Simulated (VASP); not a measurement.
Here is a VASP 6.6.1 calculation.

File INCAR:

```
ALGO = Normal
EDIFF = 1E-8
ENCUT = 520
GGA = PE
ISIF = 2
ISMEAR = -1
LASPH = T
LCHARG = F
LEFG = T
LREAL = F
LWAVE = F
NBANDS = 14
NELM = 100
PREC = Accurate
SIGMA = 0.03
```

The input KPOINTS:

```
k-points
0
Gamma
  10 10 10
```

POSCAR

```
Na
1.0
    0.0000000000      3.7873748323      3.7873748323
    3.7873748323      0.0000000000      3.7873748323
    3.7873748323      3.7873748323      0.0000000000
Na
2
Direct
    0.0000000000      0.0000000000      0.0000000000
    0.2500000000      0.2500000000      0.2500000000
```

Potentials or basis: VASP PAW PBE potentials, release 64 (Na_pv).

Launch:

```bash
$ cat potpaw_PBE.64/Na_pv/POTCAR > POTCAR
$ mpirun -np 1 vasp_std > vasp.out
```

Predict the pressure.

0.0 GPa.

Estimate the band gap on the k mesh.

zero (bands 7 and 8 overlap by 0.65 eV).

Timing: the VASP run behind this (2 atoms in its input) took 43 s of wall time on one MPI rank of virtual AMD Turin. The host was shared, so the time is rough.
